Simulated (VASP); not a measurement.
# CsPbCl3 (P4/mmm) in VASP: single point with PBEsol

Aim: the single point of CsPbCl3 with PBEsol.

Everything below comes from runs of VASP 6.6.1. Logs are shortened: lines on timing, memory, paths and dates and some standing lists are left out, and cuts for length are marked.

**1. The cell of the first run**

Symmetry: P4/mmm, No. 123, tetragonal system. Conventional cell: a = 5.882 Å, b = 5.882 Å, c = 5.419 Å, α = 90.00°, β = 90.00°, γ = 90.00°. Within 5.2 Å of Cs (site symmetry 4/mmm) lie 12 Cl at 4.00 to 4.16 Å and 8 Pb at 4.96 Å. Within 3.6 Å of Pb (site symmetry 4/mmm) lie 6 Cl at 2.71 to 2.94 Å. Cl (site symmetry 4/mmm) has 2 Pb at 2.71 Å within 3.6 Å. Cl (site symmetry mmm) has 2 Pb at 2.94 Å and 4 Cs at 4.00 Å and 8 Cl at 4.00 to 4.16 Å within 4.2 Å.

**2. Single point, PBEsol**

Input file INCAR:

```
PREC = Accurate
ENCUT = 400
EDIFF = 1E-6
ISMEAR = -1
SIGMA = 0.05
LREAL = F
LASPH = T
NELM = 120
ALGO = Normal
ISIF = 2
LWAVE = F
LCHARG = T
GGA = PS
LELF = T
LVHAR = T
NBANDS = 30
GGA_COMPAT = F
```

Input file KPOINTS:

```
regular mesh
0
Gamma
  5 5 4
```

Input file POSCAR:

```
CsPbCl3
1.0
    5.8816650000      0.0000000000      0.0000000000
    0.0000000000      5.8816650000      0.0000000000
    0.0000000000      0.0000000000      5.4187970000
Cs Pb Cl
1 1 3
Direct
    0.0000000000      0.0000000000      0.0000000000
    0.5000000000      0.5000000000      0.5000000000
    0.5000000000      0.5000000000      0.0000000000
    0.0000000000      0.5000000000      0.5000000000
    0.5000000000      0.0000000000      0.5000000000
```

Potentials or basis: VASP PAW PBE potentials, release 64 (Cs_sv, Pb_d, Cl).

The run is started by

```
$ cat potpaw_PBE.64/Cs_sv/POTCAR potpaw_PBE.64/Pb_d/POTCAR potpaw_PBE.64/Cl/POTCAR > POTCAR
$ mpirun -np 1 vasp_std > vasp.out
```

OUTCAR:

```text
PREC = Accurate
   ENCUT = 400
   EDIFF = 1E-6
   ISMEAR = -1
   LREAL = F
   LASPH = T
   NELM = 120
   ISIF = 2
   GGA = PS

 ion  position               nearest neighbor table
   1  0.000  0.000  0.000-
   2  0.500  0.500  0.500-   3 2.71   3 2.71   5 2.94   4 2.94   5 2.94   4 2.94
   3  0.500  0.500  0.000-   2 2.71   2 2.71
   4  0.000  0.500  0.500-   2 2.94   2 2.94
   5  0.500  0.000  0.500-   2 2.94   2 2.94

  LATTYP: Found a simple tetragonal cell.
 ALAT       =     5.8816650000
 C/A-ratio  =     0.9213032364

  Lattice vectors:

 A1 = (   5.8816650000,   0.0000000000,   0.0000000000)
 A2 = (   0.0000000000,   5.8816650000,   0.0000000000)
 A3 = (   0.0000000000,   0.0000000000,   5.4187970000)

Analysis of symmetry for initial positions (statically):
=====================================================================
 Subroutine PRICEL returns:
 Original cell was already a primitive cell.

 Routine SETGRP: Setting up the symmetry group for a
 simple tetragonal supercell.

 Subroutine GETGRP returns: Found 16 space group operations
 (whereof 16 operations were pure point group operations)
 out of a pool of 16 trial point group operations.

The static configuration has the point symmetry D_4h.

Analysis of symmetry for dynamics (positions and initial velocities):
=====================================================================
 Subroutine PRICEL returns:
 Original cell was already a primitive cell.

 Routine SETGRP: Setting up the symmetry group for a
 simple tetragonal supercell.

 Subroutine GETGRP returns: Found 16 space group operations
 (whereof 16 operations were pure point group operations)
 out of a pool of 16 trial point group operations.

The dynamic configuration has the point symmetry D_4h.

 Subroutine INISYM returns: Found 16 space group operations
 (whereof 16 operations are pure point group operations),
 and found     1 'primitive' translations

----------------------------------------------------------------------------------------

                                     Primitive cell

  volume of cell :     187.4578

  direct lattice vectors                    reciprocal lattice vectors
     5.881665000  0.000000000  0.000000000     0.170019884  0.000000000  0.000000000
     0.000000000  5.881665000  0.000000000     0.000000000  0.170019884  0.000000000
     0.000000000  0.000000000  5.418797000     0.000000000  0.000000000  0.184542805

  length of vectors
     5.881665000  5.881665000  5.418797000     0.170019884  0.170019884  0.184542805

  position of ions in fractional coordinates (direct lattice)
     0.000000000  0.000000000  0.000000000
     0.500000000  0.500000000  0.500000000
     0.500000000  0.500000000  0.000000000
     0.000000000  0.500000000  0.500000000
     0.500000000  0.000000000  0.500000000

  ion indices of the primitive-cell ions
   primitive index   ion index
                 1           1
                 2           2
                 3           3
                 4           4
                 5           5

----------------------------------------------------------------------------------------

 KPOINTS: regular mesh

Automatic generation of k-mesh.
 Grid dimensions read from file:
 generate k-points for:    5    5    4

 Generating k-lattice:

  Cartesian coordinates                     Fractional coordinates (reciprocal lattice)
     0.034003977  0.000000000  0.000000000     0.200000000  0.000000000  0.000000000
     0.000000000  0.034003977  0.000000000     0.000000000  0.200000000  0.000000000
     0.000000000  0.000000000  0.046135701     0.000000000  0.000000000  0.250000000

  Length of vectors
     0.034003977  0.034003977  0.046135701

  Shift w.r.t. Gamma in fractional coordinates (k-lattice)
     0.000000000  0.000000000  0.000000000

 Subroutine IBZKPT returns following result:
 ===========================================

 Found     18 irreducible k-points:

 Following reciprocal coordinates:
            Coordinates               Weight
  0.000000  0.000000  0.000000      1.000000
  0.200000  0.000000  0.000000      4.000000
  0.400000  0.000000  0.000000      4.000000
  0.200000  0.200000  0.000000      4.000000
  0.400000  0.200000  0.000000      8.000000
  0.400000  0.400000  0.000000      4.000000
[... 10 lines left out ...]
  0.400000  0.200000  0.500000      8.000000
  0.400000  0.400000  0.500000      4.000000
   k-points           NKPTS =     18   k-points in BZ     NKDIM =     18   number of bands    NBANDS=     30
   number of dos      NEDOS =    301   number of ions     NIONS =      5
   total plane-waves  NPLWV =  57600
   dimension x,y,z NGX =    40 NGY =   40 NGZ =   36
   dimension x,y,z NGXF=    80 NGYF=   80 NGZF=   72
   ions per type =               1   1   3
   NGX,Y,Z   is equivalent  to a cutoff of  11.31, 11.31, 11.04 a.u.
   NGXF,Y,Z  is equivalent  to a cutoff of  22.61, 22.61, 22.09 a.u.
 SYSTEM =  unknown system
   PREC   = accura    normal or accurate (medium, high low for compatibility)
   ISTART =      0    job   : 0-new  1-cont  2-samecut
   ICHARG =      2    charge: 1-file 2-atom 10-const
   ISPIN  =      1    spin polarized calculation?
   LNONCOLLINEAR =      F non collinear calculations
   LSORBIT =      F    spin-orbit coupling
   LASPH  =      T    aspherical Exc in radial PAW
   ENCUT  =  400.0 eV  29.40 Ry    5.42 a.u.   9.59  9.59  8.84*2*pi/ulx,y,z
   NELM   =    120;   NELMIN=  2; NELMDL= -5     # of ELM steps
   EDIFF  = 0.1E-05   stopping-criterion for ELM
   LREAL  =      F    real-space projection
   EDIFFG = 0.1E-04   stopping-criterion for IOM
   NSW    =      0    number of steps for IOM
   IBRION =     -1    ionic relax: 0-MD 1-quasi-New 2-CG
   NFREE  =      0    steps in history (QN), initial steepest desc. (CG)
   ISIF   =      2    stress and relaxation
   ISYM   =      2    0-nonsym 1-usesym 2-fastsym
   POTIM  = 0.5000    time-step for ionic-motion
   TEBEG  =    0.0;   TEEND  =   0.0 temperature during run
   PSTRESS=    0.0 pullay stress
   NELECT =      44.0000    total number of electrons
   NUPDOWN=      -1.0000    fix difference up-down
   EMIN   =  10.00;   EMAX   =-10.00  energy-range for DOS
   EFERMI =   0.00;   METHOD = LEGACY
   ISMEAR =    -1;   SIGMA  =   0.05  broadening in eV -4-tet -1-fermi 0-gaus
   EFERMI_NEDOS =   21; number of points for ismear=-14 and -15
   IALGO  =     38    algorithm
   IMIX   =      4    mixing-type and parameters
     AMIX     =   0.40;   BMIX     =  1.00
     AMIX_MAG =   1.60;   BMIX_MAG =  1.00
  volume/ion in A,a.u.               =      37.49       253.01
  Fermi-wavevector in a.u.,A,eV,Ry     =   1.009852  1.908344 13.875247  1.019802
  Thomas-Fermi vector in A             =   2.142806
   LORBIT       =      0    0 simple, 1 ext, 2 COOP (PROOUT), +10 PAW based schemes
   GGA     = PS    functional components
   LHFCALC =     F    Hartree Fock is set to
   AEXX    =    0.0000 exact exchange contribution
   IVDW    =     0    specifies the selected vdW correction
   LEPSILON=     F    determine dielectric tensor
   LRPA    =     F    only Hartree local field effects (RPA)
 non-spin polarized calculation
  energy-cutoff  :      400.00
  volume of cell :      187.46
 maximum number of plane-waves:      3446
 NGX is ok and might be reduce to    40

 number of electron      44.0000008 magnetization

 Free energy of the ion-electron system (eV)
  ---------------------------------------------------
  ext. energy  EPLUGINS =         0.00000000
  ---------------------------------------------------
  free energy    TOTEN  =       -18.22111798 eV

  energy without entropy =      -18.22111798  energy(sigma->0) =      -18.22111798

 E-fermi :   1.8860     XC(G=0):  -7.7277

 val. band max:        0.7667012885   @ k =   0.4000   0.4000   0.5000
 cond. band min:       3.1405328117   @ k =   0.4000   0.4000   0.5000
 fundamental gap:      2.3738315232
 Fermi energy:         1.8860093080

 k-point     1 :       0.0000    0.0000    0.0000
  band No.  band energies     occupation
      1     -20.0906      2.00000
      2     -15.6532      2.00000
      3     -15.4864      2.00000
      4     -15.3761      2.00000
      5     -15.3557      2.00000
      6     -15.3557      2.00000
[... 22 lines left out ...]
     29       6.5928      0.00000
     30       6.5928      0.00000

 k-point     2 :       0.2000    0.0000    0.0000
  band No.  band energies     occupation
      1     -20.0902      2.00000
      2     -15.6509      2.00000
      3     -15.4731      2.00000
      4     -15.3763      2.00000
      5     -15.3559      2.00000
      6     -15.3556      2.00000
[... 22 lines left out ...]
     29       6.7565      0.00000
     30       6.8723      0.00000

 k-point     3 :       0.4000    0.0000    0.0000
  band No.  band energies     occupation
      1     -20.0896      2.00000
      2     -15.6478      2.00000
      3     -15.4507      2.00000
      4     -15.3767      2.00000
      5     -15.3563      2.00000
      6     -15.3557      2.00000
[... 22 lines left out ...]
     29       6.9778      0.00000
     30       7.5780      0.00000

 k-point     4 :       0.2000    0.2000    0.0000
  band No.  band energies     occupation
      1     -20.0898      2.00000
      2     -15.6483      2.00000
      3     -15.4597      2.00000
      4     -15.3765      2.00000
      5     -15.3559      2.00000
      6     -15.3559      2.00000
[... 418 lines left out ...]
     29       7.1775      0.00000
     30       7.4931      0.00000

 k-point    17 :       0.4000    0.2000    0.5000
  band No.  band energies     occupation
      1     -20.0867      2.00000
      2     -15.4566      2.00000
      3     -15.4282      2.00000
      4     -15.3768      2.00000
      5     -15.3587      2.00000
      6     -15.3584      2.00000
[... 22 lines left out ...]
     29       7.1246      0.00000
     30       7.3408      0.00000

 k-point    18 :       0.4000    0.4000    0.5000
  band No.  band energies     occupation
      1     -20.0863      2.00000
      2     -15.4405      2.00000
      3     -15.4133      2.00000
      4     -15.3772      2.00000
      5     -15.3588      2.00000
      6     -15.3588      2.00000
[... 22 lines left out ...]
     29       6.8686      0.00000
     30       7.6514      0.00000

------------------------ aborting loop because EDIFF is reached ----------------------------------------

  FORCE on cell =-STRESS in cart. coord.  units (eV):
  Direction    XX          YY          ZZ          XY          YZ          ZX
  --------------------------------------------------------------------------------------
  -------------------------------------------------------------------------------------
  Total       -2.5712397     -2.5712397      2.0610100      0.0000000     -0.0000000      0.0000000
  in kB      -21.9760527    -21.9760527     17.6151855      0.0000000     -0.0000000      0.0000000
  external PRESSURE =      -8.7789733 kB  Pullay stress =       0.0000000 kB

 VOLUME and BASIS-vectors are now :
 -----------------------------------------------------------------------------
  energy-cutoff  :      400.00
  volume of cell :      187.46
      direct lattice vectors                 reciprocal lattice vectors
     5.881665000  0.000000000  0.000000000     0.170019884  0.000000000  0.000000000
     0.000000000  5.881665000  0.000000000     0.000000000  0.170019884  0.000000000
     0.000000000  0.000000000  5.418797000     0.000000000  0.000000000  0.184542805

 POSITION                                       TOTAL-FORCE (eV/Angst)
 -----------------------------------------------------------------------------------
      0.00000      0.00000      0.00000         0.000000      0.000000      0.000000
      2.94083      2.94083      2.70940         0.000000      0.000000      0.000000
      2.94083      2.94083      0.00000         0.000000      0.000000      0.000000
      0.00000      2.94083      2.70940         0.000000      0.000000      0.000000
      2.94083      0.00000      2.70940         0.000000      0.000000      0.000000
 -----------------------------------------------------------------------------------
    total drift:                                0.000000      0.000000     -0.000000

  FREE ENERGIE OF THE ION-ELECTRON SYSTEM (eV)
  ---------------------------------------------------
  free  energy   TOTEN  =       -18.2211179845 eV

  energy  without entropy=      -18.2211179844  energy(sigma->0) =      -18.22111798
```

Run time: 65 s. Hardware: 1 thread of Intel Xeon 8481C, shared host; peak memory 0.26 GiB.

Results:

| Quantity | Value |
| --- | --- |
| Free energy | -18.2211 eV |
| Pressure | -0.9 GPa |
| Band gap on the k mesh | 2.37 eV |

Caveat: the PAW data sets were made with another functional, which shifts forces and pressure a little; spin-orbit coupling is left out, which moves the levels of the heavy elements. A k mesh can miss the band edges.
